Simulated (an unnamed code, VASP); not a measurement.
Zr3Si in VASP and in the unnamed code

```xyz
4
Lattice="0.0000 3.4121 3.4121 3.4121 0.0000 3.4121 3.4121 3.4121 0.0000" Properties=species:S:1:pos:R:3 pbc="T T T"
Zr    3.4121    3.4121    3.4121
Zr    5.1181    5.1181    5.1181
Zr    1.7060    1.7060    1.7060
Si    0.0000    0.0000    0.0000
```

Alike in both runs: functional PBE; k mesh 6 × 6 × 6; occupations gaussian, width 0.1 eV; no spin polarisation.

The unnamed code relaxed the structure, and its values are those at the end. VASP's run is a single point on that final structure, the one shown.

```csv
,VASP,unnamed code
version,VASP 6.6.1,unnamed code
potentials or method,"VASP PAW PBE potentials, release 64 (Zr_sv, Si)","scalar-relativistic, plane waves, PAW"
plane-wave cutoff (eV),500,420
valence electrons in the cell,40,40
```

```tsv
	VASP	unnamed code	unnamed code less VASP
gap on the k mesh at the Fermi level (eV)	none	none	-
pressure (GPa)	0.1	0.1	-0.07
```

A gap of «none» marks a metal or a gap that the smearing closes. With one functional, cell and mesh, what is left measures potentials, basis and numerics.

Cost of the runs:

- unnamed code: 23 s of wall time on 1 thread of an Intel Xeon at 2.5 GHz (Skylake/Cascade Lake), started by `dft run input.yaml --threads 1 --pin off --max-ram 2560MiB --backend cpu --events-out ev --progress --plain --runs-dir out`.

Each time is that of a single run on a host shared with other jobs, which can slow it. The unnamed code's time covers its whole relaxation, of 5 steps. The unnamed code was a development build. These times show the scale of the cost.
